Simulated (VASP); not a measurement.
# Be7Te (Im-3m) in VASP: relaxation of cell and atoms with PBE

Aim: the relaxation of cell and atoms of Be7Te with PBE.

Program: VASP 6.6.1. These are calculated values, not measurements. Logs are shortened: lines on timing, memory, paths and dates and some standing lists are left out, and cuts for length are marked.

## 1. The cell of the first run

Symmetry: Im-3m, No. 229, cubic system. Conventional cell: a = 5.590 Å, b = 5.590 Å, c = 5.590 Å, α = 90.00°, β = 90.00°, γ = 90.00°. Within 3.2 Å of Be (site symmetry 4/mmm) lie 12 Be at 2.42 to 2.79 Å and 2 Te at 2.79 Å. Within 3.2 Å of Be (site symmetry -3m) lie 12 Be at 2.42 to 2.79 Å and 2 Te at 2.42 Å. Within 3.2 Å of Te (site symmetry m-3m) lie 14 Be at 2.42 to 2.79 Å.

The cell was generated, and may not be a known phase.

## 2. Relaxation of cell and atoms, PBE

Contents of INCAR:

```
SYSTEM = Be7Te
PREC     = Accurate       ! precision mode
ENCUT    = 600            ! plane-wave cutoff, eV
EDIFF    = 1E-7           ! SCF threshold, eV
ISMEAR   = 0              ! smearing method
SIGMA    = 0.2            ! smearing width, eV
LREAL    = .False.        ! projectors in reciprocal space
LASPH    = .True.         ! aspherical terms in the spheres
NELM     = 120            ! most SCF steps
ALGO     = Normal         ! electronic algorithm
ISIF     = 3              ! what is computed and relaxed
LWAVE    = .False.        ! write WAVECAR
LCHARG   = .False.        ! write CHGCAR
GGA      = PE             ! functional
IBRION   = 2              ! ionic algorithm
NSW      = 36             ! ionic steps
EDIFFG   = -0.08          ! ionic threshold
GGA_COMPAT= .False.      
NELMIN   = 4
```

Contents of KPOINTS:

```
regular mesh
0
Gamma
  4 4 4
  0 0 0
```

Contents of POSCAR:

```
Be7Te
1.0
   -2.7948341100      2.7948341100      2.7948341100
    2.7948341100     -2.7948341100      2.7948341100
    2.7948341100      2.7948341100     -2.7948341100
Be Te
7 1
Direct
    0.0000000000      0.5000000000      0.5000000000
    0.5000000000      0.5000000000      0.0000000000
    0.5000000000      0.0000000000      0.5000000000
    0.0000000000      0.0000000000      0.5000000000
    0.0000000000      0.5000000000      0.0000000000
    0.5000000000      0.0000000000      0.0000000000
    0.5000000000      0.5000000000      0.5000000000
    0.0000000000      0.0000000000      0.0000000000
```

Potentials or basis: VASP PAW PBE potentials, release 64 (Be, Te).

Launch:

```bash
$ cat potpaw_PBE.64/Be/POTCAR potpaw_PBE.64/Te/POTCAR > POTCAR
$ mpirun -np 1 vasp_std > vasp.out
```

OUTCAR:

```text
SYSTEM = Be7Te
   PREC = Accurate
   ENCUT = 600
   EDIFF = 1E-7
   ISMEAR = 0
   LREAL = .False.
   LASPH = .True.
   NELM = 120
   ISIF = 3
   GGA = PE
   IBRION = 2
   NSW = 36
   EDIFFG = -0.08
   NELMIN = 4

 ion  position               nearest neighbor table
   1  0.000  0.500  0.500-   8 2.79   8 2.79
   2  0.500  0.500  0.000-   8 2.79   8 2.79
   3  0.500  0.000  0.500-   8 2.79   8 2.79
   4  0.000  0.000  0.500-   8 2.42   8 2.42
   5  0.000  0.500  0.000-   8 2.42   8 2.42
   6  0.500  0.000  0.000-   8 2.42   8 2.42
   7  0.500  0.500  0.500-   8 2.42   8 2.42
   8  0.000  0.000  0.000-   4 2.42   5 2.42   6 2.42   7 2.42   4 2.42   5 2.42   6 2.42   7 2.42
                             3 2.79   1 2.79   1 2.79   3 2.79   2 2.79   2 2.79

  LATTYP: Found a body centered cubic cell.
 ALAT       =     5.5896682200

  Lattice vectors:

 A1 = (  -2.7948341100,   2.7948341100,   2.7948341100)
 A2 = (   2.7948341100,  -2.7948341100,   2.7948341100)
 A3 = (   2.7948341100,   2.7948341100,  -2.7948341100)

Analysis of symmetry for initial positions (statically):
=====================================================================
 Subroutine PRICEL returns:
 Original cell was already a primitive cell.

 Routine SETGRP: Setting up the symmetry group for a
 body centered cubic supercell.

 Subroutine GETGRP returns: Found 48 space group operations
 (whereof 48 operations were pure point group operations)
 out of a pool of 48 trial point group operations.

The static configuration has the point symmetry O_h .

Analysis of symmetry for dynamics (positions and initial velocities):
=====================================================================
 Subroutine PRICEL returns:
 Original cell was already a primitive cell.

 Routine SETGRP: Setting up the symmetry group for a
 body centered cubic supercell.

 Subroutine GETGRP returns: Found 48 space group operations
 (whereof 48 operations were pure point group operations)
 out of a pool of 48 trial point group operations.

The dynamic configuration has the point symmetry O_h .

 Subroutine INISYM returns: Found 48 space group operations
 (whereof 48 operations are pure point group operations),
 and found     1 'primitive' translations

[... 166 lines left out ...]
      1.39742     -1.39742      1.39742        -0.000000      0.000000     -0.000000
     -1.39742      1.39742      1.39742         0.000000     -0.000000     -0.000000
      1.39742      1.39742      1.39742        -0.000000     -0.000000     -0.000000
      0.00000      0.00000      0.00000         0.000000     -0.000000      0.000000
 -----------------------------------------------------------------------------------
    total drift:                               -0.000000      0.000000      0.000000

  FREE ENERGIE OF THE ION-ELECTRON SYSTEM (eV)
  ---------------------------------------------------
  free  energy   TOTEN  =       -22.9441729762 eV

  energy  without entropy=      -22.8648085864  energy(sigma->0) =      -22.90449078

--------------------------------------- Ionic step        2  -------------------------------------------

 number of electron      20.0000001 magnetization

 Free energy of the ion-electron system (eV)
  ---------------------------------------------------
  ext. energy  EPLUGINS =         0.00000000
  ---------------------------------------------------
  free energy    TOTEN  =       -23.00647778 eV

  energy without entropy =      -22.92447135  energy(sigma->0) =      -22.96547457

 E-fermi :   7.4737     XC(G=0): -10.2145

 val. band max:        7.4596222990   @ k =   0.2500   0.2500   0.0000
 cond. band min:       7.5841238478   @ k =   0.2500   0.0000   0.0000
 fundamental gap:      0.1245015488
 Fermi energy:         7.4736599415

 k-point     1 :       0.0000    0.0000    0.0000
  band No.  band energies     occupation
      1      -7.1458      2.00000
      2       0.5486      2.00000
      3       0.5486      2.00000
      4       0.5486      2.00000
      5       1.3349      2.00000
      6       3.6170      2.00000
      7       3.6170      2.00000
      8       3.6170      2.00000
      9       6.1720      2.00000
     10       6.1720      2.00000
     11       6.1720      2.00000
     12       6.6220      2.00000
     13       6.6220      2.00000
     14       9.5058      0.00000
[... 113 lines left out ...]
      2      -0.6430      2.00000
      3      -0.6430      2.00000
      4      -0.6430      2.00000
      5       1.0187      2.00000
      6       1.0187      2.00000
      7       6.6515      2.00000
      8       6.6515      2.00000
      9       6.6515      2.00000
     10       7.2303      1.91478
     11       7.2303      1.91478
     12       7.2303      1.91478
     13       9.6236      0.00000
     14      11.6559      0.00000
     15      12.9961      0.00000

------------------------ aborting loop because EDIFF is reached ----------------------------------------

  FORCE on cell =-STRESS in cart. coord.  units (eV):
  Direction    XX          YY          ZZ          XY          YZ          ZX
  --------------------------------------------------------------------------------------
  -------------------------------------------------------------------------------------
  Total        0.0843979      0.0843979      0.0843979      0.0000000     -0.0000000     -0.0000000
  in kB        1.4775533      1.4775533      1.4775533      0.0000000     -0.0000000     -0.0000000
  external PRESSURE =       1.4775533 kB  Pullay stress =       0.0000000 kB

 VOLUME and BASIS-vectors are now :
 -----------------------------------------------------------------------------
  energy-cutoff  :      600.00
  volume of cell :       91.52
      direct lattice vectors                 reciprocal lattice vectors
    -2.838875919  2.838875919  2.838875919     0.000000000  0.176126049  0.176126049
     2.838875919 -2.838875919  2.838875919     0.176126049  0.000000000  0.176126049
     2.838875919  2.838875919 -2.838875919     0.176126049  0.176126049  0.000000000

 POSITION                                       TOTAL-FORCE (eV/Angst)
 -----------------------------------------------------------------------------------
      2.83888      0.00000      0.00000        -0.000000      0.000000     -0.000000
      2.83888      2.83888      0.00000         0.000000      0.000000      0.000000
      0.00000      2.83888      0.00000        -0.000000     -0.000000     -0.000000
      1.41944      1.41944     -1.41944         0.000000      0.000000     -0.000000
      4.25831      1.41944     -1.41944        -0.000000     -0.000000     -0.000000
     -1.41944      1.41944      1.41944         0.000000      0.000000      0.000000
      1.41944      1.41944      1.41944         0.000000     -0.000000      0.000000
      0.00000     -0.00000      0.00000        -0.000000      0.000000     -0.000000
 -----------------------------------------------------------------------------------
    total drift:                               -0.000000      0.000000      0.000000

  FREE ENERGIE OF THE ION-ELECTRON SYSTEM (eV)
  ---------------------------------------------------
  free  energy   TOTEN  =       -23.0064777799 eV

  energy  without entropy=      -22.9244713525  energy(sigma->0) =      -22.96547457

 reached required accuracy - stopping structural energy minimisation
```

OSZICAR:

```text
N       E                     dE             d eps       ncg     rms          rms(c)
DAV:   1     0.372771073214E+02    0.37277E+02   -0.81634E+03   240   0.123E+03
DAV:   2    -0.202247923376E+02   -0.57502E+02   -0.55583E+02   317   0.176E+02
DAV:   3    -0.234787418543E+02   -0.32539E+01   -0.31950E+01   317   0.399E+01
[... 19 lines left out ...]
DAV:   4    -0.230068531298E+02    0.13609E-02   -0.21642E-03   289   0.272E-01    0.387E-01
DAV:   5    -0.230065650617E+02    0.28807E-03   -0.65214E-04   261   0.127E-01    0.281E-01
DAV:   6    -0.230064741994E+02    0.90862E-04   -0.34210E-04   261   0.965E-02    0.957E-02
DAV:   7    -0.230064777593E+02   -0.35600E-05   -0.38657E-05   296   0.364E-02    0.113E-02
DAV:   8    -0.230064777799E+02   -0.20546E-07   -0.86296E-07   282   0.644E-03
   2 F= -.23006478E+02 E0= -.22965475E+02  d E =-.623048E-01
```

It took 33 s on 1 thread of Intel Xeon (Emerald Rapids), shared host; peak memory 0.24 GiB.

Results:

| Property | Result |
| --- | --- |
| Free energy | -23.0065 eV |
| Relaxed volume | 11.44 Å³/atom |
| Relaxed cell | a = 4.917 Å, b = 4.917 Å, c = 4.917 Å, α = 109.47°, β = 109.47°, γ = 109.47° |
| Space group after relaxing (to 0.1 Å) | Im-3m (No. 229) |
| Energy gained by relaxing | 7.8 meV/atom |
| Ionic steps | 2 |
| Pressure after relaxing | 0.1 GPa |
| Band gap on the k mesh | zero (bands 10 and 11 overlap by 1.56 eV) |

The path:
| step | energy change (eV) | largest force (eV/Å) | pressure (GPa) | volume (Å³) |
| --- | --- | --- | --- | --- |
| 1 | 0.0000 | 0.0000 | 4.79 | 87.32 |
| 2 | -0.0623 | 0.0000 | 0.15 | 91.52 |

Final structure:
```
CELL_PARAMETERS angstrom
-2.83888 2.83888 2.83888
2.83888 -2.83888 2.83888
2.83888 2.83888 -2.83888
ATOMIC_POSITIONS crystal
Be 0.00000 0.50000 0.50000
Be 0.50000 0.50000 0.00000
Be 0.50000 0.00000 0.50000
Be 0.00000 0.00000 0.50000
Be 0.00000 0.50000 0.00000
Be 0.50000 0.00000 0.00000
Be 0.50000 0.50000 0.50000
Te 0.00000 0.00000 0.00000
```

Levels at points of the mesh, in eV from the Fermi level:
| k point | band 6 | band 7 | band 8 | band 9 | band 10 | band 11 | band 12 | band 13 | band 14 | band 15 |
| --- | --- | --- | --- | --- | --- | --- | --- | --- | --- | --- |
| (0.00, 0.00, 0.00) | -3.86 | -3.86 | -3.86 | -1.30 | -1.30 | -1.30 | -0.85 | -0.85 | 2.03 | 2.03 |
| (0.50, 0.00, 0.00) | -4.73 | -2.98 | -2.06 | -1.19 | -1.14 | 1.33 | 1.44 | 1.92 | 2.39 | 2.42 |
| (0.50, 0.50, 0.50) | -6.45 | -0.82 | -0.82 | -0.82 | -0.24 | -0.24 | -0.24 | 2.15 | 4.18 | 5.52 |

Caveat: the k points lie up to 0.39 Å⁻¹ apart in the final cell, too coarse for converged energies and pressures of a metal; spin-orbit coupling is left out, which moves the levels of the heavy elements.

The gap in the log of VASP goes by the Fermi energy; the results here count the filled bands.